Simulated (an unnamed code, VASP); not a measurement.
## Mn: VASP beside the unnamed code

```
CELL_PARAMETERS angstrom
-1.39327 1.39327 1.39327
1.39327 -1.39327 1.39327
1.39327 1.39327 -1.39327
ATOMIC_POSITIONS crystal
Mn 0.00000 0.00000 0.00000
```

Alike in both runs: task single point; functional PBE; k mesh 2 × 2 × 2; occupations gaussian, width 0.1 eV; collinear spin.

|  | VASP | unnamed code |
| --- | --- | --- |
| version | VASP 6.6.1 | unnamed code |
| potentials or method | VASP PAW PBE potentials, release 64 (Mn_sv) | scalar-relativistic, plane waves, PAW |
| plane-wave cutoff (eV) | 680 | 420 |
| valence electrons in the cell | 15 | 15 |

VASP gave:

| Quantity | Value |
| --- | --- |
| pressure (GPa) | 24.1 |
| net moment per atom (μB) | 2.50 |
| size of the moment on the site where the two differ most (μB) | 1.81 |

Task: What did the unnamed code give for the same quantities?

Result: Pressure (GPa): 25.1; net moment per atom (μB): 2.50; size of the moment on the site where the two differ most (μB): 1.95.

Site moments also hang on the region over which each program counts them. With one functional, cell and mesh, what is left measures potentials, basis and numerics.

The k mesh is coarse, so the values compare programs but aren't converged.

Time and hardware:

|  | VASP | unnamed code |
| --- | --- | --- |
| wall time | not given | 2.3 s |
| run on | 1 core | 1 thread |
| processor | Intel Xeon Platinum 8259CL (Skylake/Cascade Lake) | not recorded |
| launch command | `mpirun -np 1 vasp_std > vasp.out` | `dft run input.yaml --threads 1 --pin off --max-ram 1331MiB --backend cpu --events-out ev --progress --plain --runs-dir out` |

Each run was timed once on a host shared with other jobs, which can slow it. A time includes anything else that the run computed. The unnamed code was a development build. These times show the scale of the cost.
